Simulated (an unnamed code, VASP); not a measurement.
# Two plane-wave programs on ZnSi2N2

File INCAR:

```
SYSTEM = ZnSi2N2
  PREC = Accurate
  ENCUT = 520
  EDIFF = 1E-6
  ISMEAR = 0
  SIGMA = 0.1
  LREAL = .FALSE.
  LASPH = .TRUE.
  NELM = 150
  ALGO = Fast
  ISIF = 2
  LWAVE = .FALSE.
  LCHARG = .FALSE.
  ISPIN = 2
  MAGMOM = 0 0 0 1 1
  LORBIT = 11
  GGA = PE
  NBANDS = 27
```

File KPOINTS:

```
regular mesh
0
G
  6 6 4
  0 0 0
```

POSCAR

```
ZnSi2N2
1.0
    3.8124870800      0.0000000000      0.0000000000
   -1.9062435400      3.3017106700      0.0000000000
    0.0000000000      0.0000000000      6.2718029200
Zn Si N
1 2 2
Direct
    0.0000000000      0.0000000000      0.0000000000
    0.3333333300      0.6666666700      0.6200000000
    0.6666666700      0.3333333300      0.3800000000
    0.3333333300      0.6666666700      0.2599999900
    0.6666666700      0.3333333300      0.7400000100
```

Input for the unnamed code:

```yaml
crystal:
  lattice:
    - [3.81248708, 0.0, 0.0]
    - [-1.90624354, 3.30171067, 0.0]
    - [0.0, 0.0, 6.27180292]
  atoms:
    - { symbol: Zn, position: [0.0, 0.0, 0.0] }
    - { symbol: Si, position: [0.33333333, 0.66666667, 0.62] }
    - { symbol: Si, position: [0.66666667, 0.33333333, 0.38] }
    - { symbol: "N", position: [0.33333333, 0.66666667, 0.25999999], spin: 1.0 }
    - { symbol: "N", position: [0.66666667, 0.33333333, 0.74000001], spin: 1.0 }
basis:
  ecutwfc: 420
kpoints:
  mp_grid: { grid: [6, 6, 4] }
hamiltonian:
  xc: pbe
scf:
  occupations: { method: gaussian, width: 0.1 }
  lower_state_search: "off"
output:
  forces: true
  stress: true
  eigenvalues: true
  populations: true
magnetization:
  spin_polarized: true
```

Change from the starting cell: species swapped into the YbMn2Sb2 type (P-3m1, No. 164).

Alike in both runs: task single point; functional PBE; k mesh 6 × 6 × 4; occupations gaussian, width 0.1 eV; collinear spin.

|  | VASP | unnamed code |
| --- | --- | --- |
| version | VASP 6.6.1 | unnamed code |
| potentials or method | VASP PAW PBE potentials, release 64 (Zn, Si, N) | scalar-relativistic, plane waves, PAW |
| plane-wave cutoff (eV) | 520 | 420 |
| valence electrons in the cell | 30 | 30 |

|  | VASP | unnamed code | unnamed code less VASP |
| --- | --- | --- | --- |
| gap on the k mesh at the Fermi level (eV) | none | none | - |
| pressure (GPa) | -13.4 | -13.4 | 0.00 |
| traceless stress, the component that is largest in VASP (GPa) | -3.19 | -3.20 | -0.005 |
| rms of the force components (eV/Å) | 0.822 | 0.824 | +0.0024 |
| net moment per atom (μB) | 0.00 | 0.00 | 0.000 |

Atom by atom the forces differ by 0.002 eV/Å (rms over components). A gap of «none» marks a metal or a gap that the smearing closes. The unnamed code's warnings: seeded moment not kept.

How long it took:

|  | unnamed code | VASP |
| --- | --- | --- |
| wall time | 16 s | not given |
| run on | 1 thread | 1 core |
| processor | Intel Xeon at 2.7 GHz | virtual AMD Turin |
| launch command | `dft run input.yaml --threads 1 --pin off --max-ram 2560MiB --backend cpu --events-out ev --progress --plain --runs-dir out` | `mpirun -np 1 vasp_std > vasp.out` |

Each run was timed once on a shared host, so it is rough. A time includes anything else that the run computed. The unnamed code was a development build. These times show the scale of the cost.
